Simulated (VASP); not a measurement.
# Ni (P6_3/mmc) in VASP: notebook, part 2 of 2

VASP 6.6.1. Earlier steps stand in the parts before.

## 4. Single point, r2SCAN

This run uses another cell than the first one, of 10.45 Å³/atom, 1.087 times its volume.

Input file POSCAR:

```
Ni
1.0
    2.4458476632      0.0000000000      0.0000000000
   -1.2229238316      2.1181662101      0.0000000000
    0.0000000000      0.0000000000      4.0343469480
Ni
2
Direct
    0.3333333333      0.6666666667      0.2500000000
    0.6666666667      0.3333333333      0.7500000000
```

Input file INCAR.step1:

```
SYSTEM = Ni
PREC = Accurate ; ENCUT = 520
ISMEAR = -1 ; SIGMA = 0.1
LREAL = .False. ; LASPH = .True.
NELM = 60 ; NBANDS = 17
GGA = PE ; ALGO = Normal
EDIFF = 1E-4 ; LWAVE = .True.
LCHARG = .False.
```

Input file INCAR.step2:

```
SYSTEM = Ni
PREC = Accurate ; ENCUT = 520
EDIFF = 1E-6 ; ISMEAR = -1
SIGMA = 0.1 ; LREAL = .False.
LASPH = .True. ; NELM = 60
ALGO = Normal ; ISIF = 2
LWAVE = .False. ; LCHARG = .False.
METAGGA = R2SCAN ; LMIXTAU = .True.
NBANDS = 17 ; ISTART = 1
```

Input file KPOINTS:

```
Automatic mesh
0
Gamma
  17 17 9
  0 0 0
```

Potentials or basis: VASP PAW PBE potentials, release 64 (Ni).

Command:

```console
cat potpaw_PBE.64/Ni/POTCAR > POTCAR
cp INCAR.step1 INCAR
mpirun -np 1 vasp_std > vasp.out
cp INCAR.step2 INCAR
mpirun -np 1 vasp_std > vasp.out
```

OUTCAR:

```text
SYSTEM = Ni
   PREC = Accurate
   ENCUT = 520
   EDIFF = 1E-6
   ISMEAR = -1
   LREAL = .False.
   LASPH = .True.
   NELM = 60
   ISIF = 2
   METAGGA = R2SCAN
   ISTART = 1

 ion  position               nearest neighbor table
   1  0.333  0.667  0.250-   2 2.46   2 2.46   2 2.46   2 2.46   2 2.46   2 2.46
   2  0.667  0.333  0.750-   1 2.46   1 2.46   1 2.46   1 2.46   1 2.46   1 2.46

  LATTYP: Found a hexagonal cell.
 ALAT       =     2.4458476632
 C/A-ratio  =     1.6494677934

  Lattice vectors:

 A1 = (   2.4458476632,   0.0000000000,   0.0000000000)
 A2 = (  -1.2229238316,   2.1181662101,   0.0000000000)
 A3 = (   0.0000000000,   0.0000000000,   4.0343469480)

Analysis of symmetry for initial positions (statically):
=====================================================================
 Subroutine PRICEL returns:
 Original cell was already a primitive cell.

 Routine SETGRP: Setting up the symmetry group for a
 hexagonal supercell.

 Subroutine GETGRP returns: Found 24 space group operations
 (whereof 12 operations were pure point group operations)
 out of a pool of 24 trial point group operations.

The static configuration has the point symmetry D_3d.
 The point group associated with its full space group is D_6h.

Analysis of symmetry for dynamics (positions and initial velocities):
=====================================================================
 Subroutine PRICEL returns:
 Original cell was already a primitive cell.

 Routine SETGRP: Setting up the symmetry group for a
 hexagonal supercell.

 Subroutine GETGRP returns: Found 24 space group operations
 (whereof 12 operations were pure point group operations)
 out of a pool of 24 trial point group operations.

The dynamic configuration has the point symmetry D_3d.
 The point group associated with its full space group is D_6h.

 Subroutine INISYM returns: Found 24 space group operations
 (whereof 12 operations are pure point group operations),
 and found     1 'primitive' translations

----------------------------------------------------------------------------------------

                                     Primitive cell

  volume of cell :      20.9008

  direct lattice vectors                    reciprocal lattice vectors
     2.445847663  0.000000000  0.000000000     0.408856208  0.236053242  0.000000000
    -1.222923832  2.118166210  0.000000000     0.000000000  0.472106483  0.000000000
     0.000000000  0.000000000  4.034346948     0.000000000  0.000000000  0.247871592

  length of vectors
     2.445847663  2.445847663  4.034346948     0.472106483  0.472106483  0.247871592

  position of ions in fractional coordinates (direct lattice)
     0.333333333  0.666666667  0.250000000
     0.666666667  0.333333333  0.750000000

  ion indices of the primitive-cell ions
   primitive index   ion index
                 1           1
                 2           2

----------------------------------------------------------------------------------------

 KPOINTS: Automatic mesh

Automatic generation of k-mesh.
 Grid dimensions read from file:
 generate k-points for:   17   17    9

 Generating k-lattice:

  Cartesian coordinates                     Fractional coordinates (reciprocal lattice)
     0.024050365  0.013885485  0.000000000     0.058823529  0.000000000  0.000000000
     0.000000000  0.027770970  0.000000000     0.000000000  0.058823529  0.000000000
     0.000000000  0.000000000  0.027541288     0.000000000  0.000000000  0.111111111

  Length of vectors
     0.027770970  0.027770970  0.027541288

  Shift w.r.t. Gamma in fractional coordinates (k-lattice)
     0.000000000  0.000000000  0.000000000

 Subroutine IBZKPT returns following result:
 ===========================================

 Found    165 irreducible k-points:

 Following reciprocal coordinates:
            Coordinates               Weight
  0.000000  0.000000  0.000000      1.000000
  0.058824  0.000000  0.000000      6.000000
  0.117647  0.000000  0.000000      6.000000
  0.176471 -0.000000  0.000000      6.000000
  0.235294  0.000000  0.000000      6.000000
  0.294118  0.000000  0.000000      6.000000
[... 16 lines left out ...]
  0.411765  0.117647  0.000000     12.000000
  0.176471  0.176471  0.000000      6.000000
 [... further k-points ...]
   k-points           NKPTS =    165   k-points in BZ     NKDIM =    165   number of bands    NBANDS=     17
   number of dos      NEDOS =    301   number of ions     NIONS =      2
   total plane-waves  NPLWV =   9720
   dimension x,y,z NGX =    18 NGY =   18 NGZ =   30
   dimension x,y,z NGXF=    36 NGYF=   36 NGZF=   60
   ions per type =               2
   NGX,Y,Z   is equivalent  to a cutoff of  12.23, 12.23, 12.36 a.u.
   NGXF,Y,Z  is equivalent  to a cutoff of  24.47, 24.47, 24.72 a.u.
 SYSTEM =  Ni
   PREC   = accura    normal or accurate (medium, high low for compatibility)
   ISTART =      1    job   : 0-new  1-cont  2-samecut
   ICHARG =      0    charge: 1-file 2-atom 10-const
   ISPIN  =      1    spin polarized calculation?
   LNONCOLLINEAR =      F non collinear calculations
   LSORBIT =      F    spin-orbit coupling
   LASPH  =      T    aspherical Exc in radial PAW
   ENCUT  =  520.0 eV  38.22 Ry    6.18 a.u.   4.55  4.55  7.50*2*pi/ulx,y,z
   NELM   =     60;   NELMIN=  2; NELMDL=  0     # of ELM steps
   EDIFF  = 0.1E-05   stopping-criterion for ELM
   LREAL  =      F    real-space projection
   EDIFFG = 0.1E-04   stopping-criterion for IOM
   NSW    =      0    number of steps for IOM
   IBRION =     -1    ionic relax: 0-MD 1-quasi-New 2-CG
   NFREE  =      0    steps in history (QN), initial steepest desc. (CG)
   ISIF   =      2    stress and relaxation
   ISYM   =      2    0-nonsym 1-usesym 2-fastsym
   POTIM  = 0.5000    time-step for ionic-motion
   TEBEG  =    0.0;   TEEND  =   0.0 temperature during run
   PSTRESS=    0.0 pullay stress
   NELECT =      20.0000    total number of electrons
   NUPDOWN=      -1.0000    fix difference up-down
   EMIN   =  10.00;   EMAX   =-10.00  energy-range for DOS
   EFERMI =   0.00;   METHOD = LEGACY
   ISMEAR =    -1;   SIGMA  =   0.10  broadening in eV -4-tet -1-fermi 0-gaus
   EFERMI_NEDOS =   21; number of points for ismear=-14 and -15
   IALGO  =     38    algorithm
   IMIX   =      4    mixing-type and parameters
     AMIX     =   0.40;   BMIX     =  1.00
     AMIX_MAG =   1.60;   BMIX_MAG =  1.00
  volume/ion in A,a.u.               =      10.45        70.52
  Fermi-wavevector in a.u.,A,eV,Ry     =   1.613234  3.048570 35.409472  2.602523
  Thomas-Fermi vector in A             =   2.708336
   LORBIT       =      0    0 simple, 1 ext, 2 COOP (PROOUT), +10 PAW based schemes
   METAGGA = R2SCAN    functional components
   LHFCALC =     F    Hartree Fock is set to
   AEXX    =    0.0000 exact exchange contribution
   IVDW    =     0    specifies the selected vdW correction
   LEPSILON=     F    determine dielectric tensor
   LRPA    =     F    only Hartree local field effects (RPA)
 non-spin polarized calculation
  energy-cutoff  :      520.00
  volume of cell :       20.90
 maximum number of plane-waves:       585
   NGX =  9   NGY =  9   NGZ = 15

 number of electron      19.9999987 magnetization

 Free energy of the ion-electron system (eV)
  ---------------------------------------------------
  ext. energy  EPLUGINS =         0.00000000
  ---------------------------------------------------
  free energy    TOTEN  =       -23.69260553 eV

  energy without entropy =      -23.51361652  energy(sigma->0) =      -23.60311103

 E-fermi :   9.5785     XC(G=0): -14.6287

 val. band max:        9.5784207662   @ k =   0.2353   0.1176   0.2222
 cond. band min:       9.5799640351   @ k =   0.4706   0.0000   0.3333
 fundamental gap:      0.0015432689
 Fermi energy:         9.5785309915

 k-point     1 :       0.0000    0.0000    0.0000
  band No.  band energies     occupation
      1       0.1026      2.00000
      2       4.7718      2.00000
      3       7.5348      2.00000
      4       7.6177      2.00000
      5       7.6177      2.00000
      6       7.9108      2.00000
[... 9 lines left out ...]
     16      36.2820      0.00000
     17      36.5335      0.00000

 k-point     2 :       0.0588    0.0000    0.0000
  band No.  band energies     occupation
      1       0.2326      2.00000
      2       4.8548      2.00000
      3       7.4309      2.00000
      4       7.6756      2.00000
      5       7.7037      2.00000
      6       7.8794      2.00000
[... 9 lines left out ...]
     16      34.7602      0.00000
     17      36.6047      0.00000
[... 421 lines left out ...]
 k-point    24 :       0.1765    0.1765    0.0000
  band No.  band energies     occupation
      1       3.2523      2.00000
      2       6.0679      2.00000
      3       6.2038      2.00000
      4       6.4759      2.00000
      5       7.4969      2.00000
      6       7.5932      2.00000
[... 9 lines left out ...]
     16      30.6455      0.00000
     17      31.2896      0.00000

 [... further k-points ...]
[... 5 lines left out ...]
  --------------------------------------------------------------------------------------
  -------------------------------------------------------------------------------------
  Total        0.0825548      0.0825548      0.0661524      0.0000000      0.0000000      0.0000000
  in kB        6.3283436      6.3283436      5.0709965      0.0000000      0.0000000      0.0000000
  external PRESSURE =       5.9092279 kB  Pullay stress =       0.0000000 kB

 VOLUME and BASIS-vectors are now :
 -----------------------------------------------------------------------------
  energy-cutoff  :      520.00
  volume of cell :       20.90
      direct lattice vectors                 reciprocal lattice vectors
     2.445847663  0.000000000  0.000000000     0.408856208  0.236053242  0.000000000
    -1.222923832  2.118166210  0.000000000     0.000000000  0.472106483  0.000000000
     0.000000000  0.000000000  4.034346948     0.000000000  0.000000000  0.247871592

 POSITION                                       TOTAL-FORCE (eV/Angst)
 -----------------------------------------------------------------------------------
     -0.00000      1.41211      1.00859        -0.000000     -0.000000      0.000000
      1.22292      0.70606      3.02576         0.000000      0.000000      0.000000
 -----------------------------------------------------------------------------------
    total drift:                                0.000000      0.000000     -0.000000

  FREE ENERGIE OF THE ION-ELECTRON SYSTEM (eV)
  ---------------------------------------------------
  free  energy   TOTEN  =       -23.6926055312 eV

  energy  without entropy=      -23.5136165189  energy(sigma->0) =      -23.60311103
```

Run time: 2.8 min. Hardware: 1 thread of Intel Xeon Platinum 8488C (Sapphire Rapids), shared host; peak memory 0.17 GiB.

What came out:

```
Free energy            : -23.6926 eV
Pressure               : 0.6 GPa
Band gap on the k mesh : zero (band 10 reaches 9.68 eV, above the bottom of band 11 at 9.14 eV)
```

Caveat: the PAW data sets were made with another functional, which shifts forces and pressure a little; the run has no spin polarisation.

## 5. The runs side by side

```tsv
cell	gap on the mesh (eV)	pressure (GPa)
a = 2.379, b = 2.379, c = 3.924 Å, angles 90.0, 90.0, 120.0°, 2 atoms	none	23.6
a = 2.413, b = 2.413, c = 3.980 Å, angles 90.0, 90.0, 120.0°, 2 atoms	none	10.8
a = 2.446, b = 2.446, c = 4.034 Å, angles 90.0, 90.0, 120.0°, 2 atoms	none	0.6
```

Alike in all rows: task single point; level r2SCAN; potentials or basis VASP PAW PBE potentials, release 64 (Ni); no spin polarisation; k mesh 17 × 17 × 9; cutoff (eV) 520; smearing fermi-dirac 0.1 eV.

Caveats: the PAW data sets were made with another functional, which shifts forces and pressure a little; the run has no spin polarisation.

Total energies depend on the potentials used, so only differences within one code and one set of settings carry meaning.
